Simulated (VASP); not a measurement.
# HfO2 (P6_3mc) in VASP: settings compared

HfO2 is run at these levels: PBEsol, r2SCAN+rVV10; tasks: single point, relaxation of cell and atoms.

All numbers are computed with VASP 6.6.1; they aren't measurements. Logs are shortened: lines on timing, memory, paths and dates and some standing lists are left out, and cuts for length are marked.

**1. The cell of the first run**

It takes space group P6_3mc (No. 186, hexagonal). Conventional cell: a = 3.227 Å, b = 3.227 Å, c = 9.186 Å, α = 90.00°, β = 90.00°, γ = 120.00°. Within 2.8 Å of Hf (site symmetry 3m) lie 6 O at 2.09 to 2.10 Å. Within 2.8 Å of O (site symmetry 3m) lie 3 Hf at 2.10 Å and 3 O at 2.67 Å. Within 2.8 Å of O (site symmetry 3m) lie 3 Hf at 2.09 Å and 3 O at 2.67 Å.

**2. Single point, PBEsol**

Input file INCAR:

```
PREC = Accurate ; ENCUT = 520
EDIFF = 1E-6 ; ISMEAR = -1
SIGMA = 0.03 ; LREAL = F
LASPH = T ; NELM = 80
ALGO = Normal ; ISIF = 2
LWAVE = F ; LCHARG = F
GGA = PS ; NBANDS = 31
```

Input file KPOINTS:

```
Automatic mesh
0
Gamma
  9 9 2
```

Input file POSCAR:

```
HfO2
1.0
    3.2266358168      0.0000000000      0.0000000000
   -1.6133179084      2.7943485861      0.0000000000
    0.0000000000      0.0000000000      9.1860928620
Hf O
2 4
Direct
    0.3333333333      0.6666666667      0.6245494118
    0.6666666667      0.3333333333      0.1245494118
    0.6666666667      0.3333333333      0.7296092949
    0.3333333333      0.6666666667      0.2296092949
    0.0000000000      0.0000000000      0.0208432933
    0.0000000000      0.0000000000      0.5208432933
```

Potentials or basis: VASP PAW PBE potentials, release 64 (Hf_pv, O).

Command:

```sh
$ cat potpaw_PBE.64/Hf_pv/POTCAR potpaw_PBE.64/O/POTCAR > POTCAR
$ mpirun -np 1 vasp_std > vasp.out
```

OUTCAR:

```text
PREC = Accurate
   ENCUT = 520
   EDIFF = 1E-6
   ISMEAR = -1
   LREAL = F
   LASPH = T
   NELM = 80
   ISIF = 2
   GGA = PS

 ion  position               nearest neighbor table
   1  0.333  0.667  0.625-   6 2.09   6 2.09   6 2.09   3 2.10   3 2.10   3 2.10
   2  0.667  0.333  0.125-   5 2.09   5 2.09   5 2.09   4 2.10   4 2.10   4 2.10
   3  0.667  0.333  0.730-   1 2.10   1 2.10   1 2.10
   4  0.333  0.667  0.230-   2 2.10   2 2.10   2 2.10
   5  0.000  0.000  0.021-   2 2.09   2 2.09   2 2.09
   6  0.000  0.000  0.521-   1 2.09   1 2.09   1 2.09

  LATTYP: Found a hexagonal cell.
 ALAT       =     3.2266358168
 C/A-ratio  =     2.8469568255

  Lattice vectors:

 A1 = (   3.2266358168,   0.0000000000,   0.0000000000)
 A2 = (  -1.6133179084,   2.7943485861,   0.0000000000)
 A3 = (   0.0000000000,   0.0000000000,   9.1860928620)

Analysis of symmetry for initial positions (statically):
=====================================================================
 Subroutine PRICEL returns:
 Original cell was already a primitive cell.

 Routine SETGRP: Setting up the symmetry group for a
 hexagonal supercell.

 Subroutine GETGRP returns: Found 12 space group operations
 (whereof  6 operations were pure point group operations)
 out of a pool of 24 trial point group operations.

The static configuration has the point symmetry C_3v.
 The point group associated with its full space group is C_6v.

Analysis of symmetry for dynamics (positions and initial velocities):
=====================================================================
 Subroutine PRICEL returns:
 Original cell was already a primitive cell.

 Routine SETGRP: Setting up the symmetry group for a
 hexagonal supercell.

 Subroutine GETGRP returns: Found 12 space group operations
 (whereof  6 operations were pure point group operations)
 out of a pool of 24 trial point group operations.

The dynamic configuration has the point symmetry C_3v.
 The point group associated with its full space group is C_6v.

 Subroutine INISYM returns: Found 12 space group operations
 (whereof  6 operations are pure point group operations),
 and found     1 'primitive' translations

----------------------------------------------------------------------------------------

                                     Primitive cell

  volume of cell :      82.8250

  direct lattice vectors                    reciprocal lattice vectors
     3.226635817  0.000000000  0.000000000     0.309920318  0.178932579  0.000000000
    -1.613317908  2.794348586  0.000000000     0.000000000  0.357865159  0.000000000
     0.000000000  0.000000000  9.186092862     0.000000000  0.000000000  0.108860210

  length of vectors
     3.226635817  3.226635817  9.186092862     0.357865159  0.357865159  0.108860210

  position of ions in fractional coordinates (direct lattice)
     0.333333333  0.666666667  0.624549412
     0.666666667  0.333333333  0.124549412
     0.666666667  0.333333333  0.729609295
     0.333333333  0.666666667  0.229609295
     0.000000000  0.000000000  0.020843293
     0.000000000  0.000000000  0.520843293

  ion indices of the primitive-cell ions
   primitive index   ion index
                 1           1
                 2           2
                 3           3
                 4           4
                 5           5
                 6           6

----------------------------------------------------------------------------------------

 KPOINTS: Automatic mesh

Automatic generation of k-mesh.
 Grid dimensions read from file:
 generate k-points for:    9    9    2

 Generating k-lattice:

  Cartesian coordinates                     Fractional coordinates (reciprocal lattice)
     0.034435591  0.019881398  0.000000000     0.111111111 -0.000000000  0.000000000
     0.000000000  0.039762795  0.000000000     0.000000000  0.111111111  0.000000000
     0.000000000  0.000000000  0.054430105     0.000000000  0.000000000  0.500000000

  Length of vectors
     0.039762795  0.039762795  0.054430105

  Shift w.r.t. Gamma in fractional coordinates (k-lattice)
     0.000000000  0.000000000  0.000000000

 Subroutine IBZKPT returns following result:
 ===========================================

 Found     24 irreducible k-points:

 Following reciprocal coordinates:
            Coordinates               Weight
  0.000000  0.000000  0.000000      1.000000
  0.111111  0.000000  0.000000      6.000000
  0.222222  0.000000  0.000000      6.000000
  0.333333  0.000000  0.000000      6.000000
  0.444444  0.000000  0.000000      6.000000
  0.111111  0.111111  0.000000      6.000000
[... 16 lines left out ...]
  0.333333  0.222222  0.500000     12.000000
  0.333333  0.333333  0.500000      2.000000
   k-points           NKPTS =     24   k-points in BZ     NKDIM =     24   number of bands    NBANDS=     31
   number of dos      NEDOS =    301   number of ions     NIONS =      6
   total plane-waves  NPLWV =  40320
   dimension x,y,z NGX =    24 NGY =   24 NGZ =   70
   dimension x,y,z NGXF=    48 NGYF=   48 NGZF=  140
   ions per type =               2   4
   NGX,Y,Z   is equivalent  to a cutoff of  12.37, 12.37, 12.67 a.u.
   NGXF,Y,Z  is equivalent  to a cutoff of  24.73, 24.73, 25.34 a.u.
 SYSTEM =  unknown system
   PREC   = accura    normal or accurate (medium, high low for compatibility)
   ISTART =      0    job   : 0-new  1-cont  2-samecut
   ICHARG =      2    charge: 1-file 2-atom 10-const
   ISPIN  =      1    spin polarized calculation?
   LNONCOLLINEAR =      F non collinear calculations
   LSORBIT =      F    spin-orbit coupling
   LASPH  =      T    aspherical Exc in radial PAW
   ENCUT  =  520.0 eV  38.22 Ry    6.18 a.u.   6.00  6.00 17.08*2*pi/ulx,y,z
   NELM   =     80;   NELMIN=  2; NELMDL= -5     # of ELM steps
   EDIFF  = 0.1E-05   stopping-criterion for ELM
   LREAL  =      F    real-space projection
[... 7 lines left out ...]
   TEBEG  =    0.0;   TEEND  =   0.0 temperature during run
   PSTRESS=    0.0 pullay stress
   NELECT =      44.0000    total number of electrons
   NUPDOWN=      -1.0000    fix difference up-down
   EMIN   =  10.00;   EMAX   =-10.00  energy-range for DOS
   EFERMI =   0.00;   METHOD = LEGACY
   ISMEAR =    -1;   SIGMA  =   0.03  broadening in eV -4-tet -1-fermi 0-gaus
   EFERMI_NEDOS =   21; number of points for ismear=-14 and -15
   IALGO  =     38    algorithm
   IMIX   =      4    mixing-type and parameters
     AMIX     =   0.40;   BMIX     =  1.00
     AMIX_MAG =   1.60;   BMIX_MAG =  1.00
  volume/ion in A,a.u.               =      13.80        93.16
  Fermi-wavevector in a.u.,A,eV,Ry     =   1.325883  2.505556 23.918583  1.757966
  Thomas-Fermi vector in A             =   2.455311
   LORBIT       =      0    0 simple, 1 ext, 2 COOP (PROOUT), +10 PAW based schemes
   GGA     = PS    functional components
   LHFCALC =     F    Hartree Fock is set to
   AEXX    =    0.0000 exact exchange contribution
   IVDW    =     0    specifies the selected vdW correction
   LEPSILON=     F    determine dielectric tensor
   LRPA    =     F    only Hartree local field effects (RPA)
 non-spin polarized calculation
  energy-cutoff  :      520.00
  volume of cell :       82.82
 maximum number of plane-waves:      2256
 NGX is ok and might be reduce to    24
   NGX = 11   NGY = 11   NGZ = 35

 number of electron      44.0000016 magnetization

 Free energy of the ion-electron system (eV)
  ---------------------------------------------------
  ext. energy  EPLUGINS =         0.00000000
  ---------------------------------------------------
  free energy    TOTEN  =       -62.06441387 eV

  energy without entropy =      -62.06441387  energy(sigma->0) =      -62.06441387

 E-fermi :   1.5634     XC(G=0): -10.4454

 val. band max:        0.8723098120   @ k =   0.1111   0.1111   0.0000
 cond. band min:       5.5139252573   @ k =   0.4444   0.0000   0.0000
 fundamental gap:      4.6416154453
 Fermi energy:         1.5634192753

 k-point     1 :       0.0000    0.0000    0.0000
  band No.  band energies     occupation
      1     -28.1945      2.00000
      2     -28.1871      2.00000
      3     -27.7099      2.00000
      4     -27.7099      2.00000
      5     -27.7098      2.00000
      6     -27.7098      2.00000
[... 23 lines left out ...]
     30       9.5144      0.00000
     31      10.0746      0.00000

 k-point     2 :       0.1111    0.0000    0.0000
  band No.  band energies     occupation
      1     -28.1730      2.00000
      2     -28.1661      2.00000
      3     -27.8199      2.00000
      4     -27.8198      2.00000
      5     -27.7291      2.00000
      6     -27.7289      2.00000
[... 23 lines left out ...]
     30       9.2307      0.00000
     31      10.2334      0.00000

 k-point     3 :       0.2222    0.0000    0.0000
  band No.  band energies     occupation
      1     -28.1293      2.00000
      2     -28.1247      2.00000
      3     -28.0736      2.00000
      4     -28.0722      2.00000
      5     -27.7771      2.00000
      6     -27.7769      2.00000
[... 23 lines left out ...]
     30       9.4548      0.00000
     31      10.2405      0.00000

 k-point     4 :       0.3333    0.0000    0.0000
  band No.  band energies     occupation
      1     -28.3723      2.00000
      2     -28.3714      2.00000
      3     -28.0477      2.00000
      4     -28.0440      2.00000
      5     -27.8310      2.00000
      6     -27.8307      2.00000
[... 23 lines left out ...]
     30      10.3837      0.00000
     31      10.4564      0.00000

 k-point     5 :       0.4444    0.0000    0.0000
  band No.  band energies     occupation
      1     -28.5460      2.00000
      2     -28.5451      2.00000
      3     -28.0046      2.00000
      4     -28.0026      2.00000
      5     -27.8659      2.00000
      6     -27.8655      2.00000
[... 23 lines left out ...]
     30      10.8035      0.00000
     31      11.4567      0.00000
[... 542 lines left out ...]
     30      10.7941      0.00000
     31      11.1123      0.00000

 k-point    22 :       0.2222    0.2222    0.5000
  band No.  band energies     occupation
      1     -28.3729      2.00000
      2     -28.3729      2.00000
      3     -28.0399      2.00000
      4     -28.0399      2.00000
      5     -27.9641      2.00000
      6     -27.9641      2.00000
[... 23 lines left out ...]
     30       9.8533      0.00000
     31      10.9250      0.00000

 k-point    23 :       0.3333    0.2222    0.5000
  band No.  band energies     occupation
      1     -28.4291      2.00000
      2     -28.4291      2.00000
      3     -28.0962      2.00000
      4     -28.0962      2.00000
      5     -27.9870      2.00000
      6     -27.9870      2.00000
[... 23 lines left out ...]
     30      10.6096      0.00000
     31      11.0858      0.00000

 k-point    24 :       0.3333    0.3333    0.5000
  band No.  band energies     occupation
      1     -28.2956      2.00000
      2     -28.2956      2.00000
      3     -28.2898      2.00000
      4     -28.2898      2.00000
      5     -27.9792      2.00000
      6     -27.9792      2.00000
[... 23 lines left out ...]
     30      10.8946      0.00000
     31      10.9813      0.00000

------------------------ aborting loop because EDIFF is reached ----------------------------------------

  FORCE on cell =-STRESS in cart. coord.  units (eV):
  Direction    XX          YY          ZZ          XY          YZ          ZX
  --------------------------------------------------------------------------------------
  -------------------------------------------------------------------------------------
  Total       -1.4342255     -1.4342255     -0.8132797      0.0000000      0.0000000      0.0000000
  in kB      -27.7438458    -27.7438458    -15.7321896      0.0000000      0.0000000      0.0000000
  external PRESSURE =     -23.7399604 kB  Pullay stress =       0.0000000 kB

 VOLUME and BASIS-vectors are now :
 -----------------------------------------------------------------------------
  energy-cutoff  :      520.00
  volume of cell :       82.82
      direct lattice vectors                 reciprocal lattice vectors
     3.226635817  0.000000000  0.000000000     0.309920318  0.178932579  0.000000000
    -1.613317908  2.794348586  0.000000000     0.000000000  0.357865159  0.000000000
     0.000000000  0.000000000  9.186092862     0.000000000  0.000000000  0.108860210

 POSITION                                       TOTAL-FORCE (eV/Angst)
 -----------------------------------------------------------------------------------
     -0.00000      1.86290      5.73717        -0.000000      0.000000     -0.001016
      1.61332      0.93145      1.14412         0.000000     -0.000000     -0.001016
      1.61332      0.93145      6.70226        -0.000000      0.000000     -0.189911
     -0.00000      1.86290      2.10921         0.000000     -0.000000     -0.189911
      0.00000      0.00000      0.19147        -0.000000      0.000000      0.190927
      0.00000      0.00000      4.78451        -0.000000     -0.000000      0.190927
 -----------------------------------------------------------------------------------
    total drift:                                0.000000      0.000000      0.000225

  FREE ENERGIE OF THE ION-ELECTRON SYSTEM (eV)
  ---------------------------------------------------
  free  energy   TOTEN  =       -62.0644138720 eV

  energy  without entropy=      -62.0644138720  energy(sigma->0) =      -62.06441387
```

Wall time 27 s (1 thread of Intel Xeon 6975P-C (Granite Rapids), shared host); peak memory 0.21 GiB.

Results:

| Property | Result |
| --- | --- |
| Free energy | -62.0644 eV |
| Pressure | -2.4 GPa |
| Largest force | 0.191 eV/Å |
| Band gap on the k mesh | 4.64 eV (least direct gap 4.87 eV) |

Forces on the atoms (eV/Å):
```
Hf   0.000  0.000 -0.001
Hf   0.000  0.000 -0.001
O    0.000  0.000 -0.190
O    0.000  0.000 -0.190
O    0.000  0.000  0.191
O    0.000  0.000  0.191
```

Stress tensor (GPa, compression positive):
```
-2.77  0.00  0.00
 0.00 -2.77  0.00
 0.00  0.00 -1.57
```

Caveat: the PAW data sets were made with another functional, which shifts forces and pressure a little; spin-orbit coupling is left out, which moves the levels of the heavy elements. A k mesh can miss the band edges.

**3. Relaxation of cell and atoms, PBEsol**

This run uses another cell than the first one, of 11.38 Å³/atom.

Input file INCAR:

```
ALGO = Normal
EDIFF = 1E-6
EDIFFG = -0.01
ENCUT = 600
GGA = PS
IBRION = 2
ISIF = 3
ISMEAR = -1
LASPH = True
LCHARG = False
LREAL = False
LWAVE = False
NELM = 80
NSW = 100
PREC = Accurate
SIGMA = 0.03
```

Input file KPOINTS:

```
k-points
0
Gamma
  9 9 2
```

Input file POSCAR:

```
HfO2
1.0
    2.8635274000      0.0000000000      0.0000000000
   -1.4317637000      2.4798874700      0.0000000000
    0.0000000000      0.0000000000      9.6121842300
Hf O
2 4
Direct
    0.3333333300      0.6666666700      0.6250100700
    0.6666666700      0.3333333300      0.1250100700
    0.6666666700      0.3333333300      0.7434041200
    0.3333333300      0.6666666700      0.2434041200
    0.0000000000      0.0000000000      0.0065878100
    0.0000000000      0.0000000000      0.5065878100
```

Potentials or basis: VASP PAW PBE potentials, release 64 (Hf_pv, O).

Command:

```sh
$ cat potpaw_PBE.64/Hf_pv/POTCAR potpaw_PBE.64/O/POTCAR > POTCAR
$ mpirun -np 1 vasp_std > vasp.out
```

Wall time 7.1 min (1 thread of Intel Xeon 6975P-C (Granite Rapids), shared host); peak memory 0.24 GiB.

The run converged. Its results:

| Quantity | Value |
| --- | --- |
| Free energy | -62.0563 eV |
| Relaxed volume | 13.51 Å³/atom |
| Relaxed cell | a = 3.216 Å, b = 3.216 Å, c = 9.049 Å, α = 90.00°, β = 90.00°, γ = 120.00° |
| Space group after relaxing (to 0.1 Å) | P6_3mc (No. 186) |
| Energy gained by relaxing | 562.9 meV/atom |
| Ionic steps | 28 |
| Pressure after relaxing | -0.1 GPa |
| Largest force after relaxing | 0.004 eV/Å |
| Band gap on the k mesh | 4.68 eV (least direct gap 4.90 eV) |

Forces on the atoms (eV/Å):
```
Hf   0.000  0.000  0.004
Hf   0.000  0.000  0.004
O    0.000  0.000 -0.001
O    0.000  0.000 -0.001
O    0.000  0.000 -0.003
O    0.000  0.000 -0.003
```

Step by step:
```tsv
step	energy change (eV)	largest force (eV/Å)	pressure (GPa)	volume (Å³)
1	0.0000	0.1903	46.72	68.26
2	1.3564	3.5734	-37.63	105.00
3	-2.4642	2.6776	-10.59	82.82
4	-2.4816	2.5711	-8.00	81.75
5	-3.3693	0.1123	-1.88	80.28
6	-3.3699	0.1834	-2.07	80.34
7	-3.3611	0.2136	3.71	78.62
8	-3.3761	0.0508	0.12	79.66
9	-3.3761	0.0497	0.15	79.65
10	-3.3764	0.0143	0.10	79.71
11	-3.3764	0.0224	0.09	79.73
12	-3.3765	0.0267	0.02	79.81
13	-3.3766	0.0371	-0.30	80.05
14	-3.3766	0.0359	-0.28	80.06
15	-3.3767	0.0324	-0.27	80.09
16	-3.3768	0.0253	-0.23	80.15
17	-3.3770	0.0115	-0.17	80.27
18	-3.3773	0.0200	0.03	80.51
19	-3.3773	0.0289	0.07	80.58
20	-3.3773	0.0421	0.14	80.69
21	-3.3774	0.0357	0.10	80.85
22	-3.3774	0.0276	0.04	81.02
23	-3.3774	0.0233	0.01	81.10
24	-3.3774	0.0167	-0.05	81.25
25	-3.3774	0.0213	0.00	81.16
26	-3.3774	0.0228	0.02	81.13
27	-3.3775	0.0126	-0.02	81.09
28	-3.3775	0.0040	-0.07	81.03
```

Final structure:
```xyz
6
Lattice="3.2157 0.0000 0.0000 -1.6079 2.7849 0.0000 0.0000 0.0000 9.0485" Properties=species:S:1:pos:R:3 pbc="T T T"
Hf    0.0000    1.8566    5.6503
Hf    1.6079    0.9283    1.1260
O     1.6079    0.9283    6.6104
O     0.0000    1.8566    2.0861
O     0.0000    0.0000    0.1811
O     0.0000    0.0000    4.7054
```

Levels at points of the mesh, in eV from the valence-band top:
| k point | band 19 | band 20 | band 21 | band 22 | band 23 | band 24 | band 25 | band 26 |
| --- | --- | --- | --- | --- | --- | --- | --- | --- |
| (0.00, 0.00, 0.00) | -0.43 | -0.33 | -0.33 | -0.09 | 5.04 | 5.04 | 5.10 | 5.10 |
| (0.00, 0.00, 0.50) | -0.38 | -0.38 | -0.38 | -0.38 | 5.07 | 5.07 | 5.07 | 5.07 |

Caveat: the volume moved by over 15 % at a fixed basis, so the end points are rough; the PAW data sets were made with another functional, which shifts forces and pressure a little; spin-orbit coupling is left out, which moves the levels of the heavy elements. A k mesh can miss the band edges.

(Continued in part 2 of 2.)
